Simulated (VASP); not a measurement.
Ta7Ti: single point with PBE

The system is Ta7Ti.

```
Ti Ta
1.0
     0.00000    4.85889    4.85889
     4.85889    0.00000    4.85889
     4.85889    4.85889    0.00000
Ti Ta
1 7
Cartesian
  4.8589 4.8589 4.8589
  2.4948 4.8589 4.8589
  7.2229 4.8589 4.8589
  4.8589 2.4948 4.8589
  4.8589 7.2229 4.8589
  4.8589 4.8589 2.4948
  4.8589 4.8589 7.2229
  0.0000 0.0000 0.0000
```

The cell was generated, and may not be a known phase.

```
Program             : VASP 6.6.1
Task                : single point
Functional          : PBE
Potentials or basis : VASP PAW PBE potentials, release 64 (Ti_sv, Ta_pv)
Cutoff              : 500 eV
k mesh              : 3 × 3 × 3
Occupations         : gaussian, width 0.2 eV
Spin                : no spin polarisation
```

The pressure is 0.2 GPa and the largest force is 0.043 eV/Å. The band gap on the k mesh is zero (an odd number of electrons rules out a gap without spin polarisation).

Forces in eV/Å, atoms in the order of the input:
```
Ti   0.000  0.000  0.000
Ta   0.043  0.000  0.000
Ta  -0.043  0.000  0.000
Ta   0.000  0.043  0.000
Ta   0.000 -0.043  0.000
Ta   0.000  0.000  0.043
Ta   0.000  0.000 -0.043
Ta   0.000  0.000  0.000
```

Levels at points of the mesh, in eV from the Fermi level:
```tsv
k point	band 42	band 43	band 44	band 45	band 46	band 47
(0.00, 0.00, 0.00)	0.05	0.05	0.05	0.17	1.46	1.46
```

Wall time 2.2 min on 1 thread of Intel Xeon 8481C (shared host), peak memory 0.35 GiB.

Caveat: the k points lie up to 0.37 Å⁻¹ apart, too coarse for converged energies and pressures of a metal; spin-orbit coupling is left out, which moves the levels of the heavy elements.
